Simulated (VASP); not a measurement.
# Zn2O in VASP: single point with PBE

Aim: the single point of Zn2O with PBE.

Everything below comes from runs of VASP 6.6.1. Logs are shortened: lines on timing, memory, paths and dates and some standing lists are left out, and cuts for length are marked.

## 1. The cell of the first run

The typed cell holds 6 atoms: a = 5.069 Å, b = 5.069 Å, c = 3.373 Å, α = 90.00°, β = 90.00°, γ = 90.00°.

The cell was generated, and may not be a known phase.

## 2. Single point, PBE

Contents of INCAR:

```
PREC = Accurate
ENCUT = 600
EDIFF = 1E-6
ISMEAR = 0
SIGMA = 0.2
LREAL = False
LASPH = True
NELM = 120
ALGO = Normal
ISIF = 2
LWAVE = False
LCHARG = False
GGA = PE
NBANDS = 39
GGA_COMPAT = False
```

Contents of KPOINTS:

```
regular mesh
0
Gamma
  4 4 4
```

Contents of POSCAR:

```
Zn2O
1.0
    5.0685204066      0.0000000000      0.0000000000
    0.0000000000      5.0685204066      0.0000000000
    0.0000000000      0.0000000000      3.3727039008
Zn O
4 2
Direct
    0.1709575375      0.6710074720      0.2499326130
    0.8290424625      0.3289925280      0.2499326130
    0.6710074720      0.8290424625      0.7500673870
    0.3289925280      0.1709575375      0.7500673870
    0.5000000000      0.5000000000      0.5000000000
    0.0000000000      0.0000000000      0.0000000000
```

Potentials or basis: VASP PAW PBE potentials, release 64 (Zn, O).

The run is started by

```
cat potpaw_PBE.64/Zn/POTCAR potpaw_PBE.64/O/POTCAR > POTCAR
mpirun -np 1 vasp_std > vasp.out
```

OUTCAR:

```text
PREC = Accurate
   ENCUT = 600
   EDIFF = 1E-6
   ISMEAR = 0
   LREAL = False
   LASPH = True
   NELM = 120
   ISIF = 2
   GGA = PE

 ion  position               nearest neighbor table
   1  0.171  0.671  0.250-   6 2.06   5 2.06   2 2.45
   2  0.829  0.329  0.250-   6 2.06   5 2.06   1 2.45
   3  0.671  0.829  0.750-   6 2.06   5 2.06   4 2.45
   4  0.329  0.171  0.750-   6 2.06   5 2.06   3 2.45
   5  0.500  0.500  0.500-   1 2.06   2 2.06   3 2.06   4 2.06
   6  0.000  0.000  0.000-   1 2.06   2 2.06   3 2.06   4 2.06

  LATTYP: Found a simple tetragonal cell.
 ALAT       =     5.0685204066
 C/A-ratio  =     0.6654217859

  Lattice vectors:

 A1 = (   5.0685204066,   0.0000000000,   0.0000000000)
 A2 = (   0.0000000000,   5.0685204066,   0.0000000000)
 A3 = (   0.0000000000,   0.0000000000,   3.3727039008)

Analysis of symmetry for initial positions (statically):
=====================================================================
 Subroutine PRICEL returns:
 Original cell was already a primitive cell.

 Routine SETGRP: Setting up the symmetry group for a
 simple tetragonal supercell.

 Subroutine GETGRP returns: Found  4 space group operations
 (whereof  4 operations were pure point group operations)
 out of a pool of 16 trial point group operations.

The static configuration has the point symmetry S_4 .

Analysis of symmetry for dynamics (positions and initial velocities):
=====================================================================
 Subroutine PRICEL returns:
 Original cell was already a primitive cell.

 Routine SETGRP: Setting up the symmetry group for a
 simple tetragonal supercell.

 Subroutine GETGRP returns: Found  4 space group operations
 (whereof  4 operations were pure point group operations)
 out of a pool of 16 trial point group operations.

The dynamic configuration has the point symmetry S_4 .

 Subroutine INISYM returns: Found  4 space group operations
 (whereof  4 operations are pure point group operations),
 and found     1 'primitive' translations

----------------------------------------------------------------------------------------

                                     Primitive cell

  volume of cell :      86.6444

  direct lattice vectors                    reciprocal lattice vectors
     5.068520407  0.000000000  0.000000000     0.197296236  0.000000000  0.000000000
     0.000000000  5.068520407  0.000000000     0.000000000  0.197296236  0.000000000
[... 89 lines left out ...]
   NSW    =      0    number of steps for IOM
   IBRION =     -1    ionic relax: 0-MD 1-quasi-New 2-CG
   NFREE  =      0    steps in history (QN), initial steepest desc. (CG)
   ISIF   =      2    stress and relaxation
   ISYM   =      2    0-nonsym 1-usesym 2-fastsym
   POTIM  = 0.5000    time-step for ionic-motion
   TEBEG  =    0.0;   TEEND  =   0.0 temperature during run
   PSTRESS=    0.0 pullay stress
   NELECT =      60.0000    total number of electrons
   NUPDOWN=      -1.0000    fix difference up-down
   EMIN   =  10.00;   EMAX   =-10.00  energy-range for DOS
   EFERMI =   0.00;   METHOD = LEGACY
   ISMEAR =     0;   SIGMA  =   0.20  broadening in eV -4-tet -1-fermi 0-gaus
   EFERMI_NEDOS =   21; number of points for ismear=-14 and -15
   IALGO  =     38    algorithm
   IMIX   =      4    mixing-type and parameters
     AMIX     =   0.40;   BMIX     =  1.00
     AMIX_MAG =   1.60;   BMIX_MAG =  1.00
  volume/ion in A,a.u.               =      14.44        97.45
  Fermi-wavevector in a.u.,A,eV,Ry     =   1.448366  2.737015 28.541820  2.097765
  Thomas-Fermi vector in A             =   2.566215
   LORBIT       =      0    0 simple, 1 ext, 2 COOP (PROOUT), +10 PAW based schemes
   GGA     = PE    functional components
   LHFCALC =     F    Hartree Fock is set to
   AEXX    =    0.0000 exact exchange contribution
   IVDW    =     0    specifies the selected vdW correction
   LEPSILON=     F    determine dielectric tensor
   LRPA    =     F    only Hartree local field effects (RPA)
 non-spin polarized calculation
 Gauss-broadening in eV      SIGMA  =   0.20
  energy-cutoff  :      600.00
  volume of cell :       86.64
 maximum number of plane-waves:      2921
   NGX = 21   NGY = 21   NGZ = 13

 number of electron      59.9999989 magnetization

 Free energy of the ion-electron system (eV)
  ---------------------------------------------------
  ext. energy  EPLUGINS =         0.00000000
  ---------------------------------------------------
  free energy    TOTEN  =       -17.49773485 eV

  energy without entropy =      -17.48377285  energy(sigma->0) =      -17.49075385

 E-fermi :   2.5397     XC(G=0): -10.7190

 val. band max:        2.5012988555   @ k =   0.5000   0.5000   0.5000
 cond. band min:       2.6826429022   @ k =   0.5000   0.5000   0.2500
 fundamental gap:      0.1813440466
 Fermi energy:         2.5396626072

 k-point     1 :       0.0000    0.0000    0.0000
  band No.  band energies     occupation
      1     -16.7353      2.00000
      2     -16.3567      2.00000
      3      -5.6743      2.00000
      4      -5.6743      2.00000
      5      -5.2584      2.00000
      6      -5.2189      2.00000
[... 745 lines left out ...]
     38      11.1069      0.00000
     39      12.0113      0.00000

------------------------ aborting loop because EDIFF is reached ----------------------------------------

  FORCE on cell =-STRESS in cart. coord.  units (eV):
  Direction    XX          YY          ZZ          XY          YZ          ZX
  --------------------------------------------------------------------------------------
  -------------------------------------------------------------------------------------
  Total        0.2816977      0.2816977      0.0254238      0.0000000      0.0000000      0.0000000
  in kB        5.2089878      5.2089878      0.4701218      0.0000001      0.0000000      0.0000000
  external PRESSURE =       3.6293658 kB  Pullay stress =       0.0000000 kB

 VOLUME and BASIS-vectors are now :
 -----------------------------------------------------------------------------
  energy-cutoff  :      600.00
  volume of cell :       86.64
      direct lattice vectors                 reciprocal lattice vectors
     5.068520407  0.000000000  0.000000000     0.197296236  0.000000000  0.000000000
     0.000000000  5.068520407  0.000000000     0.000000000  0.197296236  0.000000000
     0.000000000  0.000000000  3.372703901     0.000000000  0.000000000  0.296498012

 POSITION                                       TOTAL-FORCE (eV/Angst)
 -----------------------------------------------------------------------------------
      0.86650      3.40102      0.84295        -0.011290     -0.015980      0.001192
      4.20202      1.66751      0.84295         0.011290      0.015980      0.001192
      3.40102      4.20202      2.52976        -0.015980      0.011290     -0.001192
      1.66751      0.86650      2.52976         0.015980     -0.011290     -0.001192
      2.53426      2.53426      1.68635         0.000000      0.000000      0.000000
      0.00000      0.00000      0.00000        -0.000000     -0.000000      0.000000
 -----------------------------------------------------------------------------------
    total drift:                               -0.000000     -0.000000      0.000000

  FREE ENERGIE OF THE ION-ELECTRON SYSTEM (eV)
  ---------------------------------------------------
  free  energy   TOTEN  =       -17.4977348530 eV

  energy  without entropy=      -17.4837728543  energy(sigma->0) =      -17.49075385
```

stdout:

```text
POSCAR found type information on POSCAR ZnO
 POSCAR found :  2 types and       6 ions
 scaLAPACK will be used
 LDA part: xc-table for (Slater+PW92), standard interpolation
 POSCAR, INCAR and KPOINTS ok, starting setup
 FFT: planning ... GRIDC
 FFT: planning ... GRID_SOFT
 FFT: planning ... GRID
 WAVECAR not read
 entering main loop
```

Wall time 87 s (1 thread of Intel Xeon 8481C, shared host); peak memory 0.23 GiB.

What came out:

```yaml
Free_energy: -17.4977 eV
Pressure: 0.4 GPa
Largest_force: 0.020 eV/Å
Band_gap_on_the_k_mesh: zero (bands 30 and 31 overlap by 0.10 eV)
```

Forces on the atoms (eV/Å):
```
Zn  -0.011 -0.016  0.001
Zn   0.011  0.016  0.001
Zn  -0.016  0.011 -0.001
Zn   0.016 -0.011 -0.001
O    0.000  0.000  0.000
O    0.000  0.000  0.000
```

Caveat: the k points lie up to 0.47 Å⁻¹ apart; semilocal functionals underestimate gaps, and a narrow one can read as zero.

The gap in the log of VASP goes by the Fermi energy; the results here count the filled bands.